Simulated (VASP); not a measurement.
# PtS2 in VASP: further runs

Runs on PtS2. Level: PBE+D3(BJ). Tasks: single point.

Everything below comes from runs of VASP 6.6.1. Logs are shortened: lines on timing, memory, paths and dates and some standing lists are left out, and cuts for length are marked.

## 1. The cell of the first run

The cell holds a slab with vacuum, 3 atoms: a = 3.494 Å, b = 3.494 Å, c = 30.825 Å, α = 90.00°, β = 90.00°, γ = 120.00°.

## 2. Single point, PBE+D3(BJ)

Input file INCAR:

```
SYSTEM = PtS2
ALGO     = Normal         ! electronic algorithm
DIPOL    = 0.5 0.5 0.500
EDIFF    = 1E-7           ! SCF threshold, eV
ENCUT    = 520            ! plane-wave cutoff, eV
GGA      = PE             ! functional
IDIPOL   = 3            
ISIF     = 2              ! what is computed and relaxed
ISMEAR   = 0              ! smearing method
IVDW     = 12             ! dispersion correction
LASPH    = .TRUE.         ! aspherical terms in the spheres
LCHARG   = .FALSE.        ! write CHGCAR
LDIPOL   = .TRUE.       
LREAL    = .FALSE.        ! projectors in reciprocal space
LWAVE    = .FALSE.        ! write WAVECAR
NBANDS   = 18             ! bands
NELM     = 100            ! most SCF steps
PREC     = Accurate       ! precision mode
SIGMA    = 0.02           ! smearing width, eV
```

Input file KPOINTS:

```
k-points
0
G
  9 9 1
  0 0 0
```

Input file POSCAR:

```
PtS2
1.0
    3.4940000000      0.0000000000      0.0000000000
   -1.7470000000      3.0258927608      0.0000000000
    0.0000000000      0.0000000000     30.8254864268
S Pt
2 1
Direct
    0.6666666667      0.3333333333      0.4576162406
    0.3333333333      0.6666666667      0.5423837594
    0.0000000000      0.0000000000      0.5000000000
```

Potentials or basis: VASP PAW PBE potentials, release 64 (S, Pt).

Launch:

```sh
$ cat potpaw_PBE.64/S/POTCAR potpaw_PBE.64/Pt/POTCAR > POTCAR
$ mpirun -np 1 vasp_std > vasp.out
```

OUTCAR:

```text
SYSTEM = PtS2
   EDIFF = 1E-7
   ENCUT = 520
   GGA = PE
   ISIF = 2
   ISMEAR = 0
   IVDW = 12
   LASPH = .TRUE.
   LREAL = .FALSE.
   NELM = 100
   PREC = Accurate
 IVDW          = 12

 ion  position               nearest neighbor table
   1  0.667  0.333  0.458-   3 2.40   3 2.40   3 2.40
   2  0.333  0.667  0.542-   3 2.40   3 2.40   3 2.40
   3  0.000  0.000  0.500-   1 2.40   2 2.40   2 2.40   1 2.40   1 2.40   2 2.40

  LATTYP: Found a hexagonal cell.
 ALAT       =     3.4940000000
 C/A-ratio  =     8.8224059607

  Lattice vectors:

 A1 = (   3.4940000000,   0.0000000000,   0.0000000000)
 A2 = (  -1.7470000000,   3.0258927608,   0.0000000000)
 A3 = (   0.0000000000,   0.0000000000,  30.8254864268)

Analysis of symmetry for initial positions (statically):
=====================================================================
 Subroutine PRICEL returns:
 Original cell was already a primitive cell.

 Routine SETGRP: Setting up the symmetry group for a
 hexagonal supercell.

 Subroutine GETGRP returns: Found 12 space group operations
 (whereof 12 operations were pure point group operations)
 out of a pool of 24 trial point group operations.

The static configuration has the point symmetry D_3d.

Analysis of symmetry for dynamics (positions and initial velocities):
=====================================================================
 Subroutine PRICEL returns:
 Original cell was already a primitive cell.

 Routine SETGRP: Setting up the symmetry group for a
 hexagonal supercell.

 Subroutine GETGRP returns: Found 12 space group operations
 (whereof 12 operations were pure point group operations)
 out of a pool of 24 trial point group operations.

The dynamic configuration has the point symmetry D_3d.

 Subroutine INISYM returns: Found 12 space group operations
 (whereof 12 operations are pure point group operations),
 and found     1 'primitive' translations

----------------------------------------------------------------------------------------

                                     Primitive cell

  volume of cell :     325.9015

  direct lattice vectors                    reciprocal lattice vectors
     3.494000000  0.000000000  0.000000000     0.286204923  0.165240489  0.000000000
    -1.747000000  3.025892761  0.000000000     0.000000000  0.330480978  0.000000000
     0.000000000  0.000000000 30.825486427     0.000000000  0.000000000  0.032440688

  length of vectors
     3.494000000  3.494000000 30.825486427     0.330480978  0.330480978  0.032440688

  position of ions in fractional coordinates (direct lattice)
     0.666666667  0.333333333  0.457616241
     0.333333333  0.666666667  0.542383759
     0.000000000  0.000000000  0.500000000

  ion indices of the primitive-cell ions
   primitive index   ion index
                 1           1
                 2           2
                 3           3

----------------------------------------------------------------------------------------

 KPOINTS: k-points

Automatic generation of k-mesh.
 Grid dimensions read from file:
 generate k-points for:    9    9    1

 Generating k-lattice:

  Cartesian coordinates                     Fractional coordinates (reciprocal lattice)
     0.031800547  0.018360054  0.000000000     0.111111111 -0.000000000  0.000000000
     0.000000000  0.036720109  0.000000000     0.000000000  0.111111111  0.000000000
     0.000000000  0.000000000  0.032440688     0.000000000  0.000000000  1.000000000

  Length of vectors
     0.036720109  0.036720109  0.032440688

  Shift w.r.t. Gamma in fractional coordinates (k-lattice)
     0.000000000  0.000000000  0.000000000

 Subroutine IBZKPT returns following result:
 ===========================================

 Found     12 irreducible k-points:

 Following reciprocal coordinates:
            Coordinates               Weight
  0.000000  0.000000  0.000000      1.000000
  0.111111  0.000000  0.000000      6.000000
  0.222222 -0.000000  0.000000      6.000000
  0.333333 -0.000000  0.000000      6.000000
  0.444444 -0.000000  0.000000      6.000000
  0.111111  0.111111  0.000000      6.000000
  0.222222  0.111111  0.000000     12.000000
  0.333333  0.111111  0.000000     12.000000
  0.444444  0.111111  0.000000      6.000000
  0.222222  0.222222  0.000000      6.000000
  0.333333  0.222222  0.000000     12.000000
  0.333333  0.333333  0.000000      2.000000
   k-points           NKPTS =     12   k-points in BZ     NKDIM =     12   number of bands    NBANDS=     18
   number of dos      NEDOS =    301   number of ions     NIONS =      3
   total plane-waves  NPLWV = 188160
   dimension x,y,z NGX =    28 NGY =   28 NGZ =  240
   dimension x,y,z NGXF=    56 NGYF=   56 NGZF=  480
   ions per type =               2   1
   NGX,Y,Z   is equivalent  to a cutoff of  13.32, 13.32, 12.94 a.u.
   NGXF,Y,Z  is equivalent  to a cutoff of  26.65, 26.65, 25.89 a.u.
 SYSTEM =  PtS2
   PREC   = accura    normal or accurate (medium, high low for compatibility)
   ISTART =      0    job   : 0-new  1-cont  2-samecut
   ICHARG =      2    charge: 1-file 2-atom 10-const
   ISPIN  =      1    spin polarized calculation?
   LNONCOLLINEAR =      F non collinear calculations
   LSORBIT =      F    spin-orbit coupling
   LASPH  =      T    aspherical Exc in radial PAW
   ENCUT  =  520.0 eV  38.22 Ry    6.18 a.u.   6.50  6.50 57.31*2*pi/ulx,y,z
   NELM   =    100;   NELMIN=  2; NELMDL= -5     # of ELM steps
   EDIFF  = 0.1E-06   stopping-criterion for ELM
   LREAL  =      F    real-space projection
   EDIFFG = 0.1E-05   stopping-criterion for IOM
   NSW    =      0    number of steps for IOM
   IBRION =     -1    ionic relax: 0-MD 1-quasi-New 2-CG
   NFREE  =      0    steps in history (QN), initial steepest desc. (CG)
   ISIF   =      2    stress and relaxation
   ISYM   =      2    0-nonsym 1-usesym 2-fastsym
   POTIM  = 0.5000    time-step for ionic-motion
   TEBEG  =    0.0;   TEEND  =   0.0 temperature during run
   PSTRESS=    0.0 pullay stress
   NELECT =      22.0000    total number of electrons
   NUPDOWN=      -1.0000    fix difference up-down
   EMIN   =  10.00;   EMAX   =-10.00  energy-range for DOS
   EFERMI =   0.00;   METHOD = LEGACY
   ISMEAR =     0;   SIGMA  =   0.02  broadening in eV -4-tet -1-fermi 0-gaus
   EFERMI_NEDOS =   21; number of points for ismear=-14 and -15
   IALGO  =     38    algorithm
   IMIX   =      4    mixing-type and parameters
     AMIX     =   0.40;   BMIX     =  1.00
     AMIX_MAG =   1.60;   BMIX_MAG =  1.00
  volume/ion in A,a.u.               =     108.63       733.10
  Fermi-wavevector in a.u.,A,eV,Ry     =   0.666582  1.259657  6.045498  0.444332
  Thomas-Fermi vector in A             =   1.740928
   LORBIT       =      0    0 simple, 1 ext, 2 COOP (PROOUT), +10 PAW based schemes
   GGA     = PE    functional components
   LHFCALC =     F    Hartree Fock is set to
   AEXX    =    0.0000 exact exchange contribution
   IVDW    =    12    specifies the selected vdW correction
   LEPSILON=     F    determine dielectric tensor
   LRPA    =     F    only Hartree local field effects (RPA)
 non-spin polarized calculation
 Gauss-broadening in eV      SIGMA  =   0.02
  energy-cutoff  :      520.00
  volume of cell :      325.90
 maximum number of plane-waves:      8887
 NGX is ok and might be reduce to    28

 number of electron      22.0000000 magnetization

 dipolmoment           0.000000      0.000000     -0.000000 electrons x Angstroem

 Free energy of the ion-electron system (eV)
  ---------------------------------------------------
  ext. energy  EPLUGINS =         0.00000000
  ---------------------------------------------------
  free energy    TOTEN  =       -15.40568835 eV

  energy without entropy =      -15.40568835  energy(sigma->0) =      -15.40568835

 E-fermi :  -4.1805     XC(G=0):  -2.1944

 val. band max:       -4.2679538946   @ k =   0.1111   0.0000   0.0000
 cond. band min:      -2.4746446992   @ k =   0.2222   0.2222   0.0000
 fundamental gap:      1.7933091954
 Fermi energy:        -4.1805044341

 k-point     1 :       0.0000    0.0000    0.0000
  band No.  band energies     occupation
      1     -18.1839      2.00000
      2     -16.2174      2.00000
      3      -9.6162      2.00000
      4      -9.5347      2.00000
      5      -9.5347      2.00000
      6      -7.0559      2.00000
[... 10 lines left out ...]
     17       2.0763      0.00000
     18       2.4200      0.00000

 k-point     2 :       0.1111    0.0000    0.0000
  band No.  band energies     occupation
      1     -18.0276      2.00000
      2     -16.2295      2.00000
      3      -9.5687      2.00000
      4      -9.4556      2.00000
      5      -9.4470      2.00000
      6      -7.3041      2.00000
[... 10 lines left out ...]
     17       2.5439      0.00000
     18       2.7924      0.00000

 k-point     3 :       0.2222   -0.0000    0.0000
  band No.  band energies     occupation
      1     -17.5958      2.00000
      2     -16.2609      2.00000
      3      -9.5771      2.00000
      4      -9.2540      2.00000
      5      -9.0310      2.00000
      6      -8.1198      2.00000
[... 10 lines left out ...]
     17       2.9146      0.00000
     18       3.1803      0.00000

 k-point     4 :       0.3333   -0.0000    0.0000
  band No.  band energies     occupation
      1     -17.0278      2.00000
      2     -16.2824      2.00000
      3      -9.7815      2.00000
      4      -9.1319      2.00000
      5      -8.9619      2.00000
      6      -8.2812      2.00000
[... 10 lines left out ...]
     17       3.5853      0.00000
     18       3.9409      0.00000

 k-point     5 :       0.4444   -0.0000    0.0000
  band No.  band energies     occupation
      1     -16.6507      2.00000
      2     -16.2133      2.00000
      3     -10.4567      2.00000
      4      -9.1251      2.00000
      5      -8.5820      2.00000
      6      -8.0210      2.00000
[... 10 lines left out ...]
     17       4.5078      0.00000
     18       5.2561      0.00000

 k-point     6 :       0.1111    0.1111    0.0000
  band No.  band energies     occupation
      1     -17.7325      2.00000
      2     -16.2519      2.00000
      3      -9.5587      2.00000
      4      -9.3314      2.00000
      5      -9.1709      2.00000
      6      -7.5913      2.00000
[... 10 lines left out ...]
     17       2.9734      0.00000
     18       3.2024      0.00000

 k-point     7 :       0.2222    0.1111    0.0000
  band No.  band energies     occupation
      1     -17.2213      2.00000
      2     -16.2844      2.00000
      3      -9.5038      2.00000
      4      -9.2890      2.00000
      5      -8.7956      2.00000
      6      -8.2996      2.00000
[... 10 lines left out ...]
     17       3.5248      0.00000
     18       3.7426      0.00000

 k-point     8 :       0.3333    0.1111    0.0000
  band No.  band energies     occupation
      1     -16.7127      2.00000
      2     -16.2760      2.00000
      3     -10.0449      2.00000
      4      -9.2392      2.00000
      5      -8.6656      2.00000
      6      -8.0336      2.00000
[... 10 lines left out ...]
     17       4.1719      0.00000
     18       4.7353      0.00000

 k-point     9 :       0.4444    0.1111    0.0000
  band No.  band energies     occupation
      1     -16.5472      2.00000
      2     -16.1971      2.00000
      3     -10.4256      2.00000
      4      -9.2208      2.00000
      5      -8.3740      2.00000
      6      -7.9732      2.00000
[... 10 lines left out ...]
     17       4.9049      0.00000
     18       5.1230      0.00000

 k-point    10 :       0.2222    0.2222    0.0000
  band No.  band energies     occupation
      1     -16.7333      2.00000
      2     -16.3080      2.00000
      3      -9.6704      2.00000
      4      -9.3086      2.00000
      5      -8.6005      2.00000
      6      -8.1098      2.00000
[... 10 lines left out ...]
     17       4.5326      0.00000
     18       4.6086      0.00000

 k-point    11 :       0.3333    0.2222    0.0000
  band No.  band energies     occupation
      1     -16.4150      2.00000
      2     -16.2678      2.00000
      3      -9.9704      2.00000
      4      -9.3196      2.00000
      5      -8.6543      2.00000
      6      -7.8864      2.00000
[... 10 lines left out ...]
     17       5.1133      0.00000
     18       5.5578      0.00000

 k-point    12 :       0.3333    0.3333    0.0000
  band No.  band energies     occupation
      1     -16.2779      2.00000
      2     -16.2779      2.00000
      3      -9.5082      2.00000
      4      -9.3549      2.00000
      5      -9.3549      2.00000
      6      -7.7191      2.00000
[... 10 lines left out ...]
     17       5.2998      0.00000
     18       5.5943      0.00000

------------------------ aborting loop because EDIFF is reached ----------------------------------------

 vacuum level on the upper side and lower side of the slab       (xc-potential included)        -0.009        -0.009

 Edisp (eV)   -0.84172

 E8    (eV) :    -0.3624

  FORCE on cell =-STRESS in cart. coord.  units (eV):
  Direction    XX          YY          ZZ          XY          YZ          ZX
  --------------------------------------------------------------------------------------
  -------------------------------------------------------------------------------------
  Total      -0.11036    -0.11036    -1.38772     0.00000     0.00000    -0.00000
  in kB      -0.54256    -0.54256    -6.82221     0.00000     0.00000    -0.00000
  external pressure =       -2.64 kB  Pullay stress =        0.00 kB

 VOLUME and BASIS-vectors are now :
 -----------------------------------------------------------------------------
  energy-cutoff  :      520.00
  volume of cell :      325.90
      direct lattice vectors                 reciprocal lattice vectors
     3.494000000  0.000000000  0.000000000     0.286204923  0.165240489  0.000000000
    -1.747000000  3.025892761  0.000000000     0.000000000  0.330480978  0.000000000
     0.000000000  0.000000000 30.825486427     0.000000000  0.000000000  0.032440688

 POSITION                                       TOTAL-FORCE (eV/Angst)
 -----------------------------------------------------------------------------------
      1.74700      1.00863     14.10624         0.000000      0.000000      0.520016
     -0.00000      2.01726     16.71924        -0.000000     -0.000000     -0.520016
      0.00000      0.00000     15.41274        -0.000000      0.000000     -0.000000
 -----------------------------------------------------------------------------------
    total drift:                               -0.000000     -0.000000      0.000000

  FREE ENERGIE OF THE ION-ELECTRON SYSTEM (eV)
  ---------------------------------------------------
  free  energy   TOTEN  =       -16.2474088263 eV

  energy  without entropy=      -16.2474088263  energy(sigma->0) =      -16.24740883

 vacuum level on the upper side and lower side of the slab         2.037         2.037
```

Wall time 72 s (1 thread of Intel Xeon 8481C, shared host); peak memory 0.48 GiB.

What came out:

```yaml
Free_energy: -16.2474 eV
Largest_force: 0.520 eV/Å
Band_gap_on_the_k_mesh: 1.79 eV (least direct gap 1.90 eV)
Dispersion_energy_per_atom: -0.281 eV
```

Forces in eV/Å, atoms in the order of the input:
```
S    0.000  0.000  0.520
S    0.000  0.000 -0.520
Pt   0.000  0.000  0.000
```

Caveat: spin-orbit coupling is left out, which moves the levels of the heavy elements.

## 3. Single point, PBE+D3(BJ)

This run uses another cell than the first one.

Input file INCAR:

```
SYSTEM = PtS2
PREC     = Accurate       ! precision mode
ENCUT    = 520            ! plane-wave cutoff, eV
EDIFF    = 1E-6           ! SCF threshold, eV
ISMEAR   = 0              ! smearing method
SIGMA    = 0.02           ! smearing width, eV
LREAL    = .FALSE.        ! projectors in reciprocal space
LASPH    = .TRUE.         ! aspherical terms in the spheres
NELM     = 80             ! most SCF steps
ALGO     = Normal         ! electronic algorithm
ISIF     = 2              ! what is computed and relaxed
LWAVE    = .FALSE.        ! write WAVECAR
LCHARG   = .TRUE.         ! write CHGCAR
LDIPOL   = .TRUE.       
IDIPOL   = 3            
DIPOL    = 0.5 0.5 0.500
GGA      = PE             ! functional
IVDW     = 12             ! dispersion correction
LELF     = .TRUE.         ! ELF
LVHAR    = .TRUE.       
LVACPOTAV= .TRUE.       
NBANDS   = 18             ! bands
```

Input file KPOINTS:

```
regular mesh
0
G
  9 9 1
  0 0 0
```

Input file POSCAR:

```
PtS2
1.0
    3.5410000000      0.0000000000      0.0000000000
   -1.7705000000      3.0665959548      0.0000000000
    0.0000000000      0.0000000000     30.8254864268
S Pt
2 1
Direct
    0.6666666667      0.3333333333      0.4618173098
    0.3333333333      0.6666666667      0.5381826902
    0.0000000000      0.0000000000      0.5000000000
```

Potentials or basis: VASP PAW PBE potentials, release 64 (S, Pt).

Launch:

```sh
$ cat potpaw_PBE.64/S/POTCAR potpaw_PBE.64/Pt/POTCAR > POTCAR
$ mpirun -np 1 vasp_std > vasp.out
```

It took 3 min on 1 thread of Intel Xeon 8481C, shared host; peak memory 0.48 GiB.

The run converged. Its results:

| Property | Result |
| --- | --- |
| Free energy | -16.2296 eV |
| Largest force | 0.836 eV/Å |
| Band gap on the k mesh | 1.89 eV (least direct gap 1.95 eV) |
| Dispersion energy per atom | -0.279 eV |
| Ionisation potential of the upper face | 6.36 eV |

Forces in eV/Å, atoms in the order of the input:
```
S    0.000  0.000 -0.836
S    0.000  0.000  0.836
Pt   0.000  0.000  0.000
```

Levels at points of the mesh, in eV from the valence-band top:
```tsv
k point	band 8	band 9	band 10	band 11	band 12	band 13	band 14	band 15
(0.00, 0.00, 0.00)	-0.67	-0.65	-0.31	-0.31	3.47	3.47	5.52	5.72
```

Caveat: spin-orbit coupling is left out, which moves the levels of the heavy elements.

## 4. Single point, PBE+D3(BJ)

Input file INCAR:

```
PREC     = Accurate       # precision mode
ENCUT    = 520            # plane-wave cutoff, eV
EDIFF    = 1E-6           # SCF threshold, eV
ISMEAR   = 0              # smearing method
SIGMA    = 0.02           # smearing width, eV
LREAL    = False          # projectors in reciprocal space
LASPH    = True           # aspherical terms in the spheres
NELM     = 100            # most SCF steps
ALGO     = Normal         # electronic algorithm
ISIF     = 2              # what is computed and relaxed
LWAVE    = False          # write WAVECAR
LCHARG   = False          # write CHGCAR
LDIPOL   = True         
IDIPOL   = 3            
DIPOL    = 0.5 0.5 0.500
GGA      = PE             # functional
IVDW     = 12             # dispersion correction
NBANDS   = 18             # bands
```

Input file KPOINTS:

```
Automatic mesh
0
Gamma
  9 9 1
```

Input file POSCAR:

```
PtS2
1.0
    3.4940000000      0.0000000000      0.0000000000
   -1.7470000000      3.0258927608      0.0000000000
    0.0000000000      0.0000000000     30.8254864268
S Pt
2 1
Direct
    0.6666666667      0.3333333333      0.4611198350
    0.3333333333      0.6666666667      0.5388801650
    0.0000000000      0.0000000000      0.5000000000
```

Launch:

```sh
$ cat potpaw_PBE.64/S/POTCAR potpaw_PBE.64/Pt/POTCAR > POTCAR
$ mpirun -np 1 vasp_std > vasp.out
```

Wall time 1.9 min (1 thread of Intel Xeon 8481C, shared host); peak memory 0.48 GiB.

The run converged. Its results:

| Quantity | Value |
| --- | --- |
| Free energy | -16.2064 eV |
| Largest force | 0.945 eV/Å |
| Band gap on the k mesh | 1.94 eV (least direct gap 2.03 eV) |
| Dispersion energy per atom | -0.286 eV |

Forces in eV/Å, atoms in the order of the input:
```
S    0.000  0.000 -0.945
S    0.000  0.000  0.945
Pt   0.000  0.000  0.000
```

Levels at points of the mesh, in eV from the valence-band top:
```tsv
k point	band 9	band 10	band 11	band 12	band 13	band 14
(0.00, 0.00, 0.00)	-0.73	-0.26	-0.26	3.54	3.54	5.53
```

Caveat: spin-orbit coupling is left out, which moves the levels of the heavy elements.

(Continued in part 2 of 2.)
